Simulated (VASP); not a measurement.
AlNi, 2 atoms in the cell. The structure is trigonal, space group R-3m (No. 166). The conventional cell has a = 4.034 Å, b = 4.034 Å, c = 5.090 Å, α = 90.00°, β = 90.00°, γ = 120.00°. Within 3.3 Å of Al (site symmetry -3m) lie 8 Ni at 2.48 to 2.54 Å and 6 Al at 2.88 Å. Within 3.3 Å of Ni (site symmetry -3m) lie 8 Al at 2.48 to 2.54 Å and 6 Ni at 2.88 Å.  This cell differs from its parent crystal: equal xy, yz and zx shear strains of +2 %.

| Quantity | Value |
| --- | --- |
| Program | VASP 6.6.1 |
| Task | single point |
| Functional | PBE |
| Potentials or basis | VASP PAW PBE potentials, release 64 (Al, Ni) |
| Cutoff | 520 eV |
| k mesh | 13 × 13 × 13 |
| Occupations | fermi-dirac, width 0.05 eV |
| Spin | collinear spin, ferromagnetic start |
| Starting moments | [0.0, 1.5] μB |
| Dipole correction | no |
| Further INCAR settings | ALGO = Normal; EDIFF = 1e-06; NBANDS = 18 |

Potentials or basis: VASP PAW PBE potentials, release 64 (Al, Ni).

Run with:

```sh
$ cat potpaw_PBE.64/Al/POTCAR potpaw_PBE.64/Ni/POTCAR > POTCAR
$ mpirun -np 1 vasp_std > vasp.out
```

Hardware: 1 thread of Intel(R) Xeon(R) 6975P-C (Granite Rapids), with other jobs on the host.

Task: Estimate the wall time of this run.

Result: Wall time 53 s on 1 thread of Intel(R) Xeon(R) 6975P-C (Granite Rapids) (shared host), peak memory 0.26 GiB. Counts: scf iterations 14, k points 231.
